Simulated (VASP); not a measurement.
A run of VASP 6.6.1 is set up as follows.

File INCAR:

```
SYSTEM = PtSO
PREC = Accurate ; ENCUT = 520
EDIFF = 1E-7 ; ISMEAR = -1
SIGMA = 0.02 ; LREAL = .False.
LASPH = .True. ; NELM = 100
ALGO = Normal ; ISIF = 2
LWAVE = .False. ; LCHARG = .True.
LDIPOL = .True. ; IDIPOL = 3
DIPOL = 0.5 0.5 0.305 ; GGA = CA
LELF = .True. ; LVHAR = .True.
LVACPOTAV = .True. ; NBANDS = 18
```

Contents of KPOINTS:

```
Automatic mesh
0
Gamma
  12 12 1
  0 0 0
```

File POSCAR:

```
PtSO
1.0
    3.3056671747      0.0000000000      0.0000000000
   -1.6528335873      2.8627917497      0.0000000000
    0.0000000000      0.0000000000     29.5033824832
Pt O S
1 1 1
Direct
    0.3333333333      0.6666666667      0.3045376116
    0.6666666667      0.3333333333      0.3453464334
    0.6666666667      0.3333333333      0.2652652609
```

Potentials or basis: VASP PAW LDA potentials, release 64 (Pt, O, S).

Launch:

```sh
$ cat potpaw_LDA.64/Pt/POTCAR potpaw_LDA.64/O/POTCAR potpaw_LDA.64/S/POTCAR > POTCAR
$ mpirun -np 1 vasp_std > vasp.out
```

Problem. Predict the largest force.

Solution. 0.026 eV/Å.

Problem. Predict the band gap on the k mesh.

Solution. 0.47 eV (least direct gap 0.71 eV).

Forces on the atoms (eV/Å):
```
Pt   0.000  0.000 -0.005
O    0.000  0.000  0.026
S    0.000  0.000 -0.021
```

Caveat: spin-orbit coupling is left out, which moves the levels of the heavy elements.

Time and hardware: the LDA single point behind this (3 atoms in its input) took 5.2 min (wall time) on one MPI rank of Intel Xeon Platinum 8259CL (Skylake/Cascade Lake). The host was shared with other jobs, which can slow a run.
